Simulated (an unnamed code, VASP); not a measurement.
# Two plane-wave programs on Os

```
CELL_PARAMETERS angstrom
1.52112 -4.82530 0.00000
1.52112 4.82530 0.00000
0.00000 0.00000 4.02568
ATOMIC_POSITIONS crystal
Os 0.09800 0.90200 0.91000
Os 0.59800 0.40200 0.59000
Os 0.90200 0.09800 0.09000
Os 0.40200 0.59800 0.41000
```

Alike in both runs: task relaxation of cell and atoms; functional PBEsol; k mesh 6 × 6 × 4; occupations gaussian, width 0.1 eV; no spin polarisation.

|  | VASP | unnamed code |
| --- | --- | --- |
| version | VASP 6.6.1 | unnamed code |
| potentials or method | VASP PAW PBE potentials, release 64 (Os) | scalar-relativistic, plane waves, PAW |
| plane-wave cutoff (eV) | 600 | 420 |
| valence electrons in the cell | 32 | 64 |

```tsv
	VASP	unnamed code	unnamed code less VASP
gap on the k mesh at the Fermi level, each at its own relaxed structure (eV)	none	none	-
relaxed volume (Å³/atom)	14.96	14.94	-0.017
relaxed length of the cell vector where the two differ most in proportion (Å)	4.631	4.627	-0.0042
```

VASP's potentials were made for PBE, not for PBEsol. A gap of «none» marks a metal or a gap that the smearing closes. VASP's potentials hold 32 valence electrons a cell and the unnamed code's 64, so a difference there can come from the potentials and not from the codes.

The k mesh is coarse, so the values compare programs but aren't converged. Neither program's run includes spin-orbit coupling.
